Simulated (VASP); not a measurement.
# SiO2 (R-3) in VASP: single point with LDA

Aim: the single point of SiO2 with LDA.

Everything below comes from runs of VASP 6.6.1. Logs are shortened: lines on timing, memory, paths and dates and some standing lists are left out, and cuts for length are marked.

## Step 1: The cell of the first run

It takes space group R-3 (No. 148, trigonal). Conventional cell: a = 12.492 Å, b = 12.492 Å, c = 7.113 Å, α = 90.00°, β = 90.00°, γ = 120.00°. Within 2.1 Å of Si (site symmetry 1) lie 4 O at 1.61 Å. O (site symmetry 1) has 2 Si at 1.61 Å within 2.1 Å. Within 2.1 Å of O (site symmetry 1) lie 2 Si at 1.61 Å.

## Step 2: Single point, LDA

The input, INCAR:

```
PREC     = Accurate       # precision mode
ENCUT    = 600            # plane-wave cutoff, eV
EDIFF    = 1E-6           # SCF threshold, eV
ISMEAR   = 0              # smearing method
SIGMA    = 0.1            # smearing width, eV
LREAL    = F              # projectors in reciprocal space
LASPH    = T              # aspherical terms in the spheres
NELM     = 120            # most SCF steps
ALGO     = Normal         # electronic algorithm
ISIF     = 2              # what is computed and relaxed
LWAVE    = F              # write WAVECAR
LCHARG   = T              # write CHGCAR
GGA      = CA             # functional
LELF     = T              # ELF
LVHAR    = T            
NBANDS   = 63             # bands
GGA_COMPAT= F
```

The input, KPOINTS:

```
regular mesh
0
Gamma
  3 3 3
```

The input, POSCAR:

```
SiO2
1.0
    6.2458945477      3.6060688985      2.3708512724
   -6.2458945477      3.6060688985      2.3708512724
    0.0000000000     -7.2121377969      2.3708512724
Si O
6 12
Direct
    0.2143806700      0.7297475400      0.9429976900
    0.7297475400      0.9429976900      0.2143806700
    0.7856193300      0.2702524600      0.0570023100
    0.2702524600      0.0570023100      0.7856193300
    0.9429976900      0.2143806700      0.7297475400
    0.0570023100      0.7856193300      0.2702524600
    0.5369346000      0.2227073900      0.9700249600
    0.8342090300      0.1565717000      0.1961093700
    0.0299750400      0.4630654000      0.7772926100
    0.4630654000      0.7772926100      0.0299750400
    0.8038906300      0.1657909700      0.8434283000
    0.8434283000      0.8038906300      0.1657909700
    0.1565717000      0.1961093700      0.8342090300
    0.1657909700      0.8434283000      0.8038906300
    0.1961093700      0.8342090300      0.1565717000
    0.7772926100      0.0299750400      0.4630654000
    0.2227073900      0.9700249600      0.5369346000
    0.9700249600      0.5369346000      0.2227073900
```

Potentials or basis: VASP PAW LDA potentials, release 64 (Si, O).

The run is started by

```console
$ cat potpaw_LDA.64/Si/POTCAR potpaw_LDA.64/O/POTCAR > POTCAR
$ mpirun -np 1 vasp_std > vasp.out
```

OUTCAR:

```text
PREC = Accurate
   ENCUT = 600
   EDIFF = 1E-6
   ISMEAR = 0
   LREAL = F
   LASPH = T
   NELM = 120
   ISIF = 2
   GGA = CA

 ion  position               nearest neighbor table
   1  0.214  0.730  0.943-   9 1.61  14 1.61  10 1.61  15 1.61   6 3.08   4 3.08   2 3.10   5 3.10

   2  0.730  0.943  0.214-  10 1.61  12 1.61  16 1.61   8 1.61   6 3.08   3 3.08   5 3.10   1 3.10

   3  0.786  0.270  0.057-  18 1.61   8 1.61   7 1.61  11 1.61   5 3.08   2 3.08   4 3.10   6 3.10

   4  0.270  0.057  0.786-   7 1.61  13 1.61  17 1.61  14 1.61   5 3.08   1 3.08   6 3.10   3 3.10

   5  0.943  0.214  0.730-  16 1.61  11 1.61   9 1.61  13 1.61   4 3.08   3 3.08   2 3.10   1 3.10

   6  0.057  0.786  0.270-  17 1.61  15 1.61  18 1.61  12 1.61   2 3.08   1 3.08   4 3.10   3 3.10

   7  0.537  0.223  0.970-   4 1.61   3 1.61
   8  0.834  0.157  0.196-   3 1.61   2 1.61
   9  0.030  0.463  0.777-   1 1.61   5 1.61
  10  0.463  0.777  0.030-   2 1.61   1 1.61
  11  0.804  0.166  0.843-   5 1.61   3 1.61
  12  0.843  0.804  0.166-   2 1.61   6 1.61
  13  0.157  0.196  0.834-   4 1.61   5 1.61
  14  0.166  0.843  0.804-   1 1.61   4 1.61
  15  0.196  0.834  0.157-   6 1.61   1 1.61
  16  0.777  0.030  0.463-   5 1.61   2 1.61
  17  0.223  0.970  0.537-   6 1.61   4 1.61
  18  0.970  0.537  0.223-   3 1.61   6 1.61

  LATTYP: Found a trigonal (rhomboedric) cell.
 ALAT       =     7.5918289863
 COS(alpha) =    -0.3537125575

  Lattice vectors:

 A1 = (   6.2458945477,   3.6060688985,   2.3708512724)
 A2 = (  -6.2458945477,   3.6060688985,   2.3708512724)
 A3 = (   0.0000000000,  -7.2121377969,   2.3708512724)

Analysis of symmetry for initial positions (statically):
=====================================================================
 Subroutine PRICEL returns:
 Original cell was already a primitive cell.

 Routine SETGRP: Setting up the symmetry group for a
 trigonal (rhombohedral) supercell.

 Subroutine GETGRP returns: Found  6 space group operations
 (whereof  6 operations were pure point group operations)
 out of a pool of 12 trial point group operations.

The static configuration has the point symmetry S_6 .

Analysis of symmetry for dynamics (positions and initial velocities):
=====================================================================
 Subroutine PRICEL returns:
 Original cell was already a primitive cell.

 Routine SETGRP: Setting up the symmetry group for a
 trigonal (rhombohedral) supercell.

 Subroutine GETGRP returns: Found  6 space group operations
 (whereof  6 operations were pure point group operations)
 out of a pool of 12 trial point group operations.

The dynamic configuration has the point symmetry S_6 .

 Subroutine INISYM returns: Found  6 space group operations
 (whereof  6 operations are pure point group operations),
 and found     1 'primitive' translations

----------------------------------------------------------------------------------------

                                     Primitive cell

  volume of cell :     320.3939

  direct lattice vectors                    reciprocal lattice vectors
     6.245894548  3.606068898  2.370851272     0.080052584  0.046218381  0.140596476
    -6.245894548  3.606068898  2.370851272    -0.080052584  0.046218381  0.140596476
     0.000000000 -7.212137797  2.370851272     0.000000000 -0.092436762  0.140596476

  length of vectors
     7.591828986  7.591828986  7.591828986     0.168261475  0.168261475  0.168261475

  position of ions in fractional coordinates (direct lattice)
     0.214380670  0.729747540  0.942997690
     0.729747540  0.942997690  0.214380670
     0.785619330  0.270252460  0.057002310
     0.270252460  0.057002310  0.785619330
     0.942997690  0.214380670  0.729747540
     0.057002310  0.785619330  0.270252460
[... 10 lines left out ...]
     0.222707390  0.970024960  0.536934600
     0.970024960  0.536934600  0.222707390

  ion indices of the primitive-cell ions
   primitive index   ion index
                 1           1
                 2           2
                 3           3
                 4           4
                 5           5
                 6           6
[... 10 lines left out ...]
                17          17
                18          18

----------------------------------------------------------------------------------------

 KPOINTS: regular mesh

Automatic generation of k-mesh.
 Grid dimensions read from file:
 generate k-points for:    3    3    3

 Generating k-lattice:

  Cartesian coordinates                     Fractional coordinates (reciprocal lattice)
     0.026684195  0.015406127  0.046865492     0.333333333 -0.000000000  0.000000000
    -0.026684195  0.015406127  0.046865492    -0.000000000  0.333333333  0.000000000
     0.000000000 -0.030812254  0.046865492     0.000000000  0.000000000  0.333333333

  Length of vectors
     0.056087158  0.056087158  0.056087158

  Shift w.r.t. Gamma in fractional coordinates (k-lattice)
     0.000000000  0.000000000  0.000000000

 Subroutine IBZKPT returns following result:
 ===========================================

 Found      6 irreducible k-points:

 Following reciprocal coordinates:
            Coordinates               Weight
  0.000000  0.000000  0.000000      1.000000
  0.333333 -0.000000  0.000000      6.000000
  0.333333  0.333333  0.000000      6.000000
 -0.333333  0.333333  0.000000      6.000000
  0.333333  0.333333  0.333333      2.000000
 -0.333333  0.333333  0.333333      6.000000
   k-points           NKPTS =      6   k-points in BZ     NKDIM =      6   number of bands    NBANDS=     63
   number of dos      NEDOS =    301   number of ions     NIONS =     18
   total plane-waves  NPLWV = 262144
   dimension x,y,z NGX =    64 NGY =   64 NGZ =   64
   dimension x,y,z NGXF=   128 NGYF=  128 NGZF=  128
   ions per type =               6  12
   NGX,Y,Z   is equivalent  to a cutoff of  14.01, 14.01, 14.01 a.u.
   NGXF,Y,Z  is equivalent  to a cutoff of  28.03, 28.03, 28.03 a.u.
 SYSTEM =  unknown system
   PREC   = accura    normal or accurate (medium, high low for compatibility)
   ISTART =      0    job   : 0-new  1-cont  2-samecut
   ICHARG =      2    charge: 1-file 2-atom 10-const
   ISPIN  =      1    spin polarized calculation?
   LNONCOLLINEAR =      F non collinear calculations
   LSORBIT =      F    spin-orbit coupling
   LASPH  =      T    aspherical Exc in radial PAW
   ENCUT  =  600.0 eV  44.10 Ry    6.64 a.u.  15.16 15.16 15.16*2*pi/ulx,y,z
   NELM   =    120;   NELMIN=  2; NELMDL= -5     # of ELM steps
   EDIFF  = 0.1E-05   stopping-criterion for ELM
   LREAL  =      F    real-space projection
   EDIFFG = 0.1E-04   stopping-criterion for IOM
   NSW    =      0    number of steps for IOM
   IBRION =     -1    ionic relax: 0-MD 1-quasi-New 2-CG
   NFREE  =      0    steps in history (QN), initial steepest desc. (CG)
   ISIF   =      2    stress and relaxation
   ISYM   =      2    0-nonsym 1-usesym 2-fastsym
   POTIM  = 0.5000    time-step for ionic-motion
   TEBEG  =    0.0;   TEEND  =   0.0 temperature during run
   PSTRESS=    0.0 pullay stress
   NELECT =      96.0000    total number of electrons
   NUPDOWN=      -1.0000    fix difference up-down
   EMIN   =  10.00;   EMAX   =-10.00  energy-range for DOS
   EFERMI =   0.00;   METHOD = LEGACY
   ISMEAR =     0;   SIGMA  =   0.10  broadening in eV -4-tet -1-fermi 0-gaus
   EFERMI_NEDOS =   21; number of points for ismear=-14 and -15
   IALGO  =     38    algorithm
   IMIX   =      4    mixing-type and parameters
     AMIX     =   0.40;   BMIX     =  1.00
     AMIX_MAG =   1.60;   BMIX_MAG =  1.00
  volume/ion in A,a.u.               =      17.80       120.12
  Fermi-wavevector in a.u.,A,eV,Ry     =   1.095478  2.070154 16.327984  1.200073
  Thomas-Fermi vector in A             =   2.231803
   LORBIT       =      0    0 simple, 1 ext, 2 COOP (PROOUT), +10 PAW based schemes
   GGA     = CA    functional components
   LHFCALC =     F    Hartree Fock is set to
   AEXX    =    0.0000 exact exchange contribution
   IVDW    =     0    specifies the selected vdW correction
   LEPSILON=     F    determine dielectric tensor
   LRPA    =     F    only Hartree local field effects (RPA)
 non-spin polarized calculation
 Gauss-broadening in eV      SIGMA  =   0.10
  energy-cutoff  :      600.00
  volume of cell :      320.39
 maximum number of plane-waves:     10725
 NGX is ok and might be reduce to    64
   NGX = 31   NGY = 31   NGZ = 31

 number of electron      96.0000005 magnetization

 Free energy of the ion-electron system (eV)
  ---------------------------------------------------
  ext. energy  EPLUGINS =         0.00000000
  ---------------------------------------------------
  free energy    TOTEN  =      -155.51079355 eV

  energy without entropy =     -155.51079355  energy(sigma->0) =     -155.51079355

 E-fermi :  -1.2379     XC(G=0):  -7.6004

 val. band max:       -1.7375271623   @ k =  -0.3333   0.3333   0.3333
 cond. band min:       3.9294227924   @ k =   0.0000   0.0000   0.0000
 fundamental gap:      5.6669499546
 Fermi energy:        -1.2379359002

 k-point     1 :       0.0000    0.0000    0.0000
  band No.  band energies     occupation
      1     -20.8600      2.00000
      2     -19.9035      2.00000
      3     -19.8828      2.00000
      4     -19.8828      2.00000
      5     -19.4385      2.00000
      6     -19.4385      2.00000
[... 52 lines left out ...]
     59       8.2039      0.00000
     60       8.2039      0.00000

 k-point     2 :       0.3333   -0.0000    0.0000
  band No.  band energies     occupation
      1     -20.7148      2.00000
      2     -20.2585      2.00000
      3     -19.9303      2.00000
      4     -19.8987      2.00000
      5     -19.3748      2.00000
      6     -19.1691      2.00000
[... 241 lines left out ...]
     59       8.0966      0.00000
     60       8.0966      0.00000

 k-point     6 :      -0.3333    0.3333    0.3333
  band No.  band energies     occupation
      1     -20.5916      2.00000
      2     -20.3492      2.00000
      3     -19.9076      2.00000
      4     -19.8988      2.00000
      5     -19.7360      2.00000
      6     -18.8300      2.00000
[... 52 lines left out ...]
     59       7.9830      0.00000
     60       8.2916      0.00000
 [bands above 60 left out]

------------------------ aborting loop because EDIFF is reached ----------------------------------------

  FORCE on cell =-STRESS in cart. coord.  units (eV):
  Direction    XX          YY          ZZ          XY          YZ          ZX
  --------------------------------------------------------------------------------------
  -------------------------------------------------------------------------------------
  Total       -2.0136923     -2.0136923     -2.0912684      0.0000000     -0.0000000      0.0000000
  in kB      -10.0697681    -10.0697681    -10.4576990      0.0000000     -0.0000000      0.0000000
  external PRESSURE =     -10.1990784 kB  Pullay stress =       0.0000000 kB

 VOLUME and BASIS-vectors are now :
 -----------------------------------------------------------------------------
  energy-cutoff  :      600.00
  volume of cell :      320.39
      direct lattice vectors                 reciprocal lattice vectors
     6.245894548  3.606068898  2.370851272     0.080052584  0.046218381  0.140596476
    -6.245894548  3.606068898  2.370851272    -0.080052584  0.046218381  0.140596476
     0.000000000 -7.212137797  2.370851272     0.000000000 -0.092436762  0.140596476

 POSITION                                       TOTAL-FORCE (eV/Angst)
 -----------------------------------------------------------------------------------
     -3.21893     -3.39644      4.47409        -0.000693     -0.017192     -0.004918
     -1.33194      4.48589      4.47409        -0.014542      0.009196     -0.004918
      3.21893      3.39644      2.63846         0.000693      0.017192      0.004918
      1.33194     -4.48589      2.63846         0.014542     -0.009196      0.004918
      4.55087     -1.08945      4.47409         0.015235      0.007996     -0.004918
     -4.55087      1.08945      2.63846        -0.015235     -0.007996      0.004918
[... 10 lines left out ...]
     -4.66767      0.42863      4.10078        -0.001755     -0.034686     -0.056519
      2.70504      3.82800      4.10078        -0.029161      0.018863     -0.056519
 -----------------------------------------------------------------------------------
    total drift:                               -0.000000      0.000000      0.000000

  FREE ENERGIE OF THE ION-ELECTRON SYSTEM (eV)
  ---------------------------------------------------
  free  energy   TOTEN  =      -155.5107935452 eV

  energy  without entropy=     -155.5107935452  energy(sigma->0) =     -155.51079355
```

It took 8.9 min on 1 thread of AMD EPYC 7R13, shared host; peak memory 0.42 GiB.

What came out:

* Free energy: -155.5108 eV
* Pressure: -1.0 GPa
* Largest force: 0.066 eV/Å
* Band gap on the k mesh: 5.67 eV, indirect (least direct gap 5.78 eV)

Forces on the atoms (eV/Å):
```
Si  -0.001 -0.017 -0.005
Si  -0.015  0.009 -0.005
Si   0.001  0.017  0.005
Si   0.015 -0.009  0.005
Si   0.015  0.008 -0.005
Si  -0.015 -0.008  0.005
O    0.031  0.016 -0.057
O   -0.020 -0.005 -0.051
O    0.029 -0.019  0.057
O   -0.031 -0.016  0.057
O   -0.015  0.014  0.051
O   -0.005 -0.020  0.051
O    0.005  0.020 -0.051
O    0.020  0.005  0.051
O    0.015 -0.014 -0.051
O    0.002  0.035  0.057
O   -0.002 -0.035 -0.057
O   -0.029  0.019 -0.057
```
